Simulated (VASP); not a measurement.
# WSe2 in VASP: notebook

The runs below take WSe2 through single point, with PBE+D3(BJ).

Program: VASP 6.6.1. These are calculated values, not measurements. Logs are shortened: lines on timing, memory, paths and dates and some standing lists are left out, and cuts for length are marked.

**1. The cell of the first run**

The cell holds a slab with vacuum, 6 atoms: a = 3.285 Å, b = 3.285 Å, c = 24.239 Å, α = 90.00°, β = 90.00°, γ = 120.00°.

**2. Single point, PBE+D3(BJ) (layers slid over each other)**

INCAR

```
ALGO     = Normal         # electronic algorithm
DIPOL    = 0.5 0.5 0.390
EDIFF    = 1E-6           # SCF threshold, eV
ENCUT    = 520            # plane-wave cutoff, eV
GGA      = PE             # functional
IDIPOL   = 3            
ISIF     = 2              # what is computed and relaxed
ISMEAR   = 0              # smearing method
IVDW     = 12             # dispersion correction
LASPH    = True           # aspherical terms in the spheres
LCHARG   = True           # write CHGCAR
LDIPOL   = True         
LELF     = True           # ELF
LREAL    = False          # projectors in reciprocal space
LVACPOTAV= True         
LVHAR    = True         
LWAVE    = False          # write WAVECAR
NBANDS   = 35             # bands
NELM     = 80             # most SCF steps
PREC     = Accurate       # precision mode
SIGMA    = 0.05           # smearing width, eV
```

KPOINTS

```
k-points
0
Gamma
  9 9 1
```

POSCAR

```
WSe2
1.0
    3.2854926209      0.0000000000      0.0000000000
   -1.6427463104      2.8453200736      0.0000000000
    0.0000000000      0.0000000000     24.2386466044
Se W
4 2
Direct
    0.3333333333      0.6666666667      0.1856539300
    0.3333333333      0.6666666667      0.3246601772
    0.6666666667      1.3333333333      0.4550304925
    0.6666666667      1.3333333333      0.5940367397
    0.6666666667      0.3333333333      0.2551570536
    1.0000000000      1.0000000000      0.5245336161
```

Potentials or basis: VASP PAW PBE potentials, release 64 (Se, W_sv).

Command:

```console
$ cat potpaw_PBE.64/Se/POTCAR potpaw_PBE.64/W_sv/POTCAR > POTCAR
$ mpirun -np 1 vasp_std > vasp.out
```

OUTCAR:

```text
EDIFF = 1E-6
   ENCUT = 520
   GGA = PE
   ISIF = 2
   ISMEAR = 0
   IVDW = 12
   LASPH = True
   LREAL = False
   NELM = 80
   PREC = Accurate
 IVDW          = 12

 ion  position               nearest neighbor table
   1  0.333  0.667  0.186-   5 2.54   5 2.54   5 2.54
   2  0.333  0.667  0.325-   5 2.54   5 2.54   5 2.54
   3  0.667  0.333  0.455-   6 2.54   6 2.54   6 2.54
   4  0.667  0.333  0.594-   6 2.54   6 2.54   6 2.54
   5  0.667  0.333  0.255-   1 2.54   2 2.54   1 2.54   2 2.54   1 2.54   2 2.54
   6  0.000  0.000  0.525-   3 2.54   4 2.54   3 2.54   4 2.54   3 2.54   4 2.54

  LATTYP: Found a hexagonal cell.
 ALAT       =     3.2854926209
 C/A-ratio  =     7.3774771096

  Lattice vectors:

 A1 = (   3.2854926209,   0.0000000000,   0.0000000000)
 A2 = (  -1.6427463104,   2.8453200736,   0.0000000000)
 A3 = (   0.0000000000,   0.0000000000,  24.2386466044)

Analysis of symmetry for initial positions (statically):
=====================================================================
 Subroutine PRICEL returns:
 Original cell was already a primitive cell.

 Routine SETGRP: Setting up the symmetry group for a
 hexagonal supercell.

 Subroutine GETGRP returns: Found  6 space group operations
 (whereof  6 operations were pure point group operations)
 out of a pool of 24 trial point group operations.

The static configuration has the point symmetry C_3v.

Analysis of symmetry for dynamics (positions and initial velocities):
=====================================================================
 Subroutine PRICEL returns:
 Original cell was already a primitive cell.

 Routine SETGRP: Setting up the symmetry group for a
 hexagonal supercell.

 Subroutine GETGRP returns: Found  6 space group operations
 (whereof  6 operations were pure point group operations)
 out of a pool of 24 trial point group operations.

The dynamic configuration has the point symmetry C_3v.

 Subroutine INISYM returns: Found  6 space group operations
 (whereof  6 operations are pure point group operations),
 and found     1 'primitive' translations

----------------------------------------------------------------------------------------

                                     Primitive cell

  volume of cell :     226.5896

  direct lattice vectors                    reciprocal lattice vectors
     3.285492621  0.000000000  0.000000000     0.304368360  0.175727154  0.000000000
    -1.642746310  2.845320074  0.000000000     0.000000000  0.351454309  0.000000000
[... 89 lines left out ...]
   TEBEG  =    0.0;   TEEND  =   0.0 temperature during run
   PSTRESS=    0.0 pullay stress
   NELECT =      52.0000    total number of electrons
   NUPDOWN=      -1.0000    fix difference up-down
   EMIN   =  10.00;   EMAX   =-10.00  energy-range for DOS
   EFERMI =   0.00;   METHOD = LEGACY
   ISMEAR =     0;   SIGMA  =   0.05  broadening in eV -4-tet -1-fermi 0-gaus
   EFERMI_NEDOS =   21; number of points for ismear=-14 and -15
   IALGO  =     38    algorithm
   IMIX   =      4    mixing-type and parameters
     AMIX     =   0.40;   BMIX     =  1.00
     AMIX_MAG =   1.60;   BMIX_MAG =  1.00
  volume/ion in A,a.u.               =      37.76       254.85
  Fermi-wavevector in a.u.,A,eV,Ry     =   1.002296  1.894065 13.668373  1.004597
  Thomas-Fermi vector in A             =   2.134774
   LORBIT       =      0    0 simple, 1 ext, 2 COOP (PROOUT), +10 PAW based schemes
   GGA     = PE    functional components
   LHFCALC =     F    Hartree Fock is set to
   AEXX    =    0.0000 exact exchange contribution
   IVDW    =    12    specifies the selected vdW correction
   LEPSILON=     F    determine dielectric tensor
   LRPA    =     F    only Hartree local field effects (RPA)
 non-spin polarized calculation
 Gauss-broadening in eV      SIGMA  =   0.05
  energy-cutoff  :      520.00
  volume of cell :      226.59
 maximum number of plane-waves:      6144
   NGX = 13   NGY = 13   NGZ = 91

 dipolmoment           0.000000      0.000000     -0.000001 electrons x Angstroem

 number of electron      51.9999988 magnetization

 dipolmoment           0.000000      0.000000      0.002890 electrons x Angstroem

 Free energy of the ion-electron system (eV)
  ---------------------------------------------------
  ext. energy  EPLUGINS =         0.00000000
  ---------------------------------------------------
  free energy    TOTEN  =       -43.17704146 eV

  energy without entropy =      -43.17704146  energy(sigma->0) =      -43.17704146

 E-fermi :   1.3107     XC(G=0):  -6.2144

 val. band max:        0.9317620021   @ k =   0.0000   0.0000   0.0000
 cond. band min:       2.4071957244   @ k =   0.2222   0.1111   0.0000
 fundamental gap:      1.4754337223
 Fermi energy:         1.3106603742

 k-point     1 :       0.0000    0.0000    0.0000
  band No.  band energies     occupation
      1     -73.2060      2.00000
      2     -73.1536      2.00000
      3     -37.4530      2.00000
      4     -37.3997      2.00000
      5     -37.3174      2.00000
      6     -37.3174      2.00000
[... 445 lines left out ...]
     34       5.8161      0.00000
     35       6.4275      0.00000

------------------------ aborting loop because EDIFF is reached ----------------------------------------

 Edisp (eV)   -2.39188

 E8    (eV) :    -1.0995

  FORCE on cell =-STRESS in cart. coord.  units (eV):
  Direction    XX          YY          ZZ          XY          YZ          ZX
  --------------------------------------------------------------------------------------
  -------------------------------------------------------------------------------------
  Total       0.04343     0.04343    -0.10822     0.00000     0.00000    -0.00000
  in kB       0.30708     0.30708    -0.76520     0.00000     0.00000    -0.00000
  external pressure =       -0.05 kB  Pullay stress =        0.00 kB

 VOLUME and BASIS-vectors are now :
 -----------------------------------------------------------------------------
  energy-cutoff  :      520.00
  volume of cell :      226.59
      direct lattice vectors                 reciprocal lattice vectors
     3.285492621  0.000000000  0.000000000     0.304368360  0.175727154  0.000000000
    -1.642746310  2.845320074  0.000000000     0.000000000  0.351454309  0.000000000
     0.000000000  0.000000000 24.238646604     0.000000000  0.000000000  0.041256429

 POSITION                                       TOTAL-FORCE (eV/Angst)
 -----------------------------------------------------------------------------------
     -0.00000      1.89688      4.50000         0.000000     -0.000000     -0.031201
     -0.00000      1.89688      7.86932        -0.000000     -0.000000      0.066894
      1.64275      0.94844     11.02932         0.000000     -0.000000     -0.048549
      1.64275      0.94844     14.39865         0.000000      0.000000      0.039786
      1.64275      0.94844      6.18466         0.000000     -0.000000      0.021700
      0.00000      0.00000     12.71398        -0.000000      0.000000     -0.048629
 -----------------------------------------------------------------------------------
    total drift:                               -0.000001      0.000000     -0.000573

  FREE ENERGIE OF THE ION-ELECTRON SYSTEM (eV)
  ---------------------------------------------------
  free  energy   TOTEN  =       -45.5689190060 eV

  energy  without entropy=      -45.5689190060  energy(sigma->0) =      -45.56891901

 vacuum level on the upper side and lower side of the slab         5.950         5.894
```

OSZICAR:

```text
N       E                     dE             d eps       ncg     rms          rms(c)
DAV:   1     0.473645313088E+03    0.47365E+03   -0.27205E+04   976   0.130E+03
DAV:   2    -0.125837608709E+02   -0.48623E+03   -0.47249E+03  1068   0.329E+02
DAV:   3    -0.441659299382E+02   -0.31582E+02   -0.31138E+02  1045   0.805E+01
[... 15 lines left out ...]
DAV:  19    -0.431770153883E+02   -0.40470E-04   -0.17004E-06   711   0.284E-03    0.154E-03
DAV:  20    -0.431770335073E+02   -0.18119E-04   -0.10395E-06   741   0.211E-03    0.145E-03
DAV:  21    -0.431770392444E+02   -0.57371E-05   -0.29919E-07   721   0.107E-03    0.606E-04
DAV:  22    -0.431770410738E+02   -0.18294E-05   -0.92318E-08   604   0.596E-04    0.121E-04
DAV:  23    -0.431770414627E+02   -0.38894E-06   -0.22914E-08   526   0.297E-04
   1 F= -.45568919E+02 E0= -.45568919E+02  d E =-.400215E-28
```

stdout:

```text
POSCAR found type information on POSCAR SeW
 POSCAR found :  2 types and       6 ions
 scaLAPACK will be used
 LDA part: xc-table for (Slater+PW92), standard interpolation
 POSCAR, INCAR and KPOINTS ok, starting setup
 FFT: planning ... GRIDC
 FFT: planning ... GRID_SOFT
 FFT: planning ... GRID
 WAVECAR not read
 entering main loop
 -----------------------------------------------------------------------------
|                                                                             |
|           W    W    AA    RRRRR   N    N  II  N    N   GGGG   !!!           |
|           W    W   A  A   R    R  NN   N  II  NN   N  G    G  !!!           |
|           W    W  A    A  R    R  N N  N  II  N N  N  G       !!!           |
|           W WW W  AAAAAA  RRRRR   N  N N  II  N  N N  G  GGG   !            |
|           WW  WW  A    A  R   R   N   NN  II  N   NN  G    G                |
|           W    W  A    A  R    R  N    N  II  N    N   GGGG   !!!           |
|                                                                             |
|     Did not find any points to average over, which means that no vacuum     |
|     field-free region was found. Please increase the size of  your cell     |
|     in the dimension of the dipole correction to obtain accurate            |
|     workfunction values.                                                    |
|                                                                             |
 -----------------------------------------------------------------------------
```

It took 72 s on 1 thread of Intel Xeon 6975P-C (Granite Rapids), shared host; peak memory 0.35 GiB.

What came out:

```
Free energy                : -45.5689 eV
Largest force              : 0.067 eV/Å
Band gap on the k mesh     : 1.48 eV (least direct gap 1.61 eV)
Dispersion energy per atom : -0.399 eV
```

Forces in eV/Å, atoms in the order of the input:
```
Se   0.000  0.000 -0.031
Se   0.000  0.000  0.067
Se   0.000  0.000 -0.049
Se   0.000  0.000  0.040
W    0.000  0.000  0.022
W    0.000  0.000 -0.049
```

Levels at points of the mesh, in eV from the valence-band top:
```
           k point  band 23  band 24  band 25  band 26  band 27  band 28  band 29  band 30
(0.00, 0.00, 0.00)    -1.22    -1.22    -0.67     0.00     2.86     2.86     2.93     2.93
```

Caveat: the cell differs from its parent crystal (layers slid over each other); spin-orbit coupling is left out, which moves the levels of the heavy elements.

**3. Single point, PBE+D3(BJ)**

INCAR

```
SYSTEM = WSe2
PREC = Accurate
ENCUT = 520
EDIFF = 1E-7
ISMEAR = 0
SIGMA = 0.05
LREAL = .FALSE.
LASPH = .TRUE.
NELM = 60
ALGO = Normal
ISIF = 2
LWAVE = .FALSE.
LCHARG = .FALSE.
LDIPOL = .TRUE.
IDIPOL = 3
DIPOL = 0.5 0.5 0.390
GGA = PE
IVDW = 12
NBANDS = 35
```

KPOINTS

```
Automatic mesh
0
G
  9 9 1
  0 0 0
```

POSCAR is that of step 2.

Potentials or basis: VASP PAW PBE potentials, release 64 (Se, W_sv).

Command:

```console
$ cat potpaw_PBE.64/Se/POTCAR potpaw_PBE.64/W_sv/POTCAR > POTCAR
$ mpirun -np 1 vasp_std > vasp.out
```

Wall time 76 s (1 thread of Intel Xeon 6975P-C (Granite Rapids), shared host); peak memory 0.35 GiB.

It converged, with:

| Property | Result |
| --- | --- |
| Free energy | -45.5689 eV |
| Largest force | 0.067 eV/Å |
| Band gap on the k mesh | 1.48 eV (least direct gap 1.61 eV) |
| Dispersion energy per atom | -0.399 eV |

Forces in eV/Å, atoms in the order of the input:
```
Se   0.000  0.000 -0.031
Se   0.000  0.000  0.067
Se   0.000  0.000 -0.049
Se   0.000  0.000  0.040
W    0.000  0.000  0.022
W    0.000  0.000 -0.049
```

Levels at points of the mesh, in eV from the valence-band top:
```
           k point  band 23  band 24  band 25  band 26  band 27  band 28  band 29  band 30
(0.00, 0.00, 0.00)    -1.22    -1.22    -0.67     0.00     2.86     2.86     2.93     2.93
```

Caveat: spin-orbit coupling is left out, which moves the levels of the heavy elements.
